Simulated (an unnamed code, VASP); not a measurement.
## One calculation of Ga3Se, two programs

INCAR

```
SYSTEM = Ga3Se
PREC = Accurate
ENCUT = 520
EDIFF = 1E-7
ISMEAR = 0
SIGMA = 0.15
LREAL = .False.
LASPH = .True.
NELM = 60
ALGO = Normal
ISIF = 2
LWAVE = .False.
LCHARG = .True.
GGA = PS
IVDW = 12
LELF = .True.
LVHAR = .True.
NBANDS = 30
```

The input KPOINTS:

```
regular mesh
0
Gamma
  12 12 12
  0 0 0
```

File POSCAR:

```
Ga3Se
1.0
    4.5897260880      0.0000000000      0.0000000000
    0.0000000000      4.5897260880      0.0000000000
    0.0000000000      0.0000000000      3.5799863487
Ga Se
3 1
Direct
    0.0000000000      0.5000000000      0.5000000000
    0.5000000000      0.0000000000      0.5000000000
    0.5000000000      0.5000000000      0.0000000000
    0.0000000000      0.0000000000      0.0000000000
```

Input for the unnamed code:

```yaml
crystal:
  lattice:
    - [4.589726088, 0.0, 0.0]
    - [0.0, 4.589726088, 0.0]
    - [0.0, 0.0, 3.5799863487]
  atoms:
    - { symbol: Ga, position: [0.0, 0.5, 0.5] }
    - { symbol: Ga, position: [0.5, 0.0, 0.5] }
    - { symbol: Ga, position: [0.5, 0.5, 0.0] }
    - { symbol: Se, position: [0.0, 0.0, 0.0] }
basis:
  ecutwfc: 420
kpoints:
  mp_grid: { grid: [12, 12, 12] }
hamiltonian:
  xc: pbesol
  dispersion: d3bj
scf:
  occupations: { method: gaussian, width: 0.15 }
output:
  forces: true
  stress: true
  eigenvalues: true
```

Alike in both runs: task single point; functional PBEsol; dispersion D3(BJ); k mesh 12 × 12 × 12; occupations gaussian, width 0.15 eV; no spin polarisation.

|  | VASP | unnamed code |
| --- | --- | --- |
| version | VASP 6.6.1 | unnamed code |
| potentials or method | VASP PAW PBE potentials, release 64 (Ga_d, Se) | scalar-relativistic, plane waves, PAW |
| plane-wave cutoff (eV) | 520 | 420 |
| valence electrons in the cell | 45 | 55 |

```tsv
	VASP	unnamed code	unnamed code less VASP
gap on the k mesh at the Fermi level (eV)	none	none	-
pressure (GPa)	-1.6	-1.6	-0.08
traceless stress, the component that is largest in VASP (GPa)	-0.18	-0.18	-0.003
```

VASP's potentials were made for PBE, not for PBEsol. A gap of «none» marks a metal or a gap that the smearing closes. VASP's potentials hold 45 valence electrons a cell and the unnamed code's 55, so a difference there can come from the potentials and not from the codes.

Run times:

- unnamed code: 16 s of wall time on 1 thread of an Intel Xeon Platinum 8488C (Sapphire Rapids), started by `dft run input.yaml --threads 1 --pin off --max-ram 2560MiB --backend cpu --events-out ev --progress --plain --runs-dir out`.

Each time is that of a single run on a host shared with other jobs, which can slow it. A run may also have computed things that aren't shown. The unnamed code was a development build.
